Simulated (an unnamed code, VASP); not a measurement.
# Mg7Se in VASP and in the unnamed code

The input INCAR:

```
SYSTEM = Mg7Se
ALGO = Normal
EDIFF = 1E-7
EDIFFG = -0.01
ENCUT = 600
GGA = PE
IBRION = 2
ISIF = 3
ISMEAR = 0
LASPH = .TRUE.
LCHARG = .FALSE.
LREAL = .FALSE.
LWAVE = .FALSE.
NELM = 80
NSW = 100
PREC = Accurate
SIGMA = 0.1
```

Contents of KPOINTS:

```
k-points
0
G
  6 6 6
  0 0 0
```

Contents of POSCAR:

```
Mg7Se
1.0
   -3.8400443183      3.8400443183      3.0974102817
    3.8400443183     -3.8400443183      3.0974102817
    3.8400443183      3.8400443183     -3.0974102817
Mg Se
7 1
Direct
    0.5000000000      0.0000000000      0.0000000000
    0.0000000000      0.5000000000      0.0000000000
    0.0000000000      0.0000000000      0.5000000000
    0.5000000000      0.5000000000      0.5000000000
    0.5000000000      0.0000000000      0.5000000000
    0.0000000000      0.5000000000      0.5000000000
    0.5000000000      0.5000000000      0.0000000000
    0.0000000000      0.0000000000      0.0000000000
```

Input for the unnamed code:

```yaml
crystal:
  lattice:
    - [-3.8400443183, 3.8400443183, 3.0974102817]
    - [3.8400443183, -3.8400443183, 3.0974102817]
    - [3.8400443183, 3.8400443183, -3.0974102817]
  atoms:
    - { symbol: Mg, position: [0.5, 0.0, 0.0] }
    - { symbol: Mg, position: [0.0, 0.5, 0.0] }
    - { symbol: Mg, position: [0.0, 0.0, 0.5] }
    - { symbol: Mg, position: [0.5, 0.5, 0.5] }
    - { symbol: Mg, position: [0.5, 0.0, 0.5] }
    - { symbol: Mg, position: [0.0, 0.5, 0.5] }
    - { symbol: Mg, position: [0.5, 0.5, 0.0] }
    - { symbol: Se, position: [0.0, 0.0, 0.0] }
basis:
  ecutwfc: 420
kpoints:
  mp_grid: { grid: [6, 6, 6] }
hamiltonian:
  xc: pbe
scf:
  occupations: { method: gaussian, width: 0.1 }
output:
  forces: true
  stress: true
  eigenvalues: true
  write_density: true
  write_potential: true
  elf: true
  volumetric_format: npy
relax:
  adjacent_minimum: "off"
  f_tol: 0.01
  max_steps: 80
  cell: { stress_tol: 0.05 }
```

Alike in both runs: task relaxation of cell and atoms; functional PBE; k mesh 6 × 6 × 6; occupations gaussian, width 0.1 eV; no spin polarisation.

|  | VASP | unnamed code |
| --- | --- | --- |
| version | VASP 6.6.1 | unnamed code |
| potentials or method | VASP PAW PBE potentials, release 64 (Mg, Se) | scalar-relativistic, plane waves, PAW |
| plane-wave cutoff (eV) | 600 | 420 |
| valence electrons in the cell | 20 | 86 |

|  | VASP | unnamed code | unnamed code less VASP |
| --- | --- | --- | --- |
| gap on the k mesh at the Fermi level, each at its own relaxed structure (eV) | none | none | - |
| relaxed volume (Å³/atom) | 22.74 | 22.78 | +0.043 |
| relaxed length of the cell vector where the two differ most in proportion (Å) | 6.243 | 6.247 | +0.0037 |

A gap of «none» marks a metal or a gap that the smearing closes. VASP's potentials hold 20 valence electrons a cell and the unnamed code's 86, so a difference there can come from the potentials and not from the codes.

Time and hardware:

- unnamed code: 21 s of wall time on 1 thread of an Intel Xeon 6975P-C (Granite Rapids), started by `dft run input.yaml --threads 1 --pin off --max-ram 2560MiB --backend cpu --events-out ev --progress --plain --runs-dir out`.

Each time is that of a single run on a shared host, so it is rough. The unnamed code's time covers its whole relaxation, of 3 steps. The unnamed code was a development build. These times show the scale of the cost.
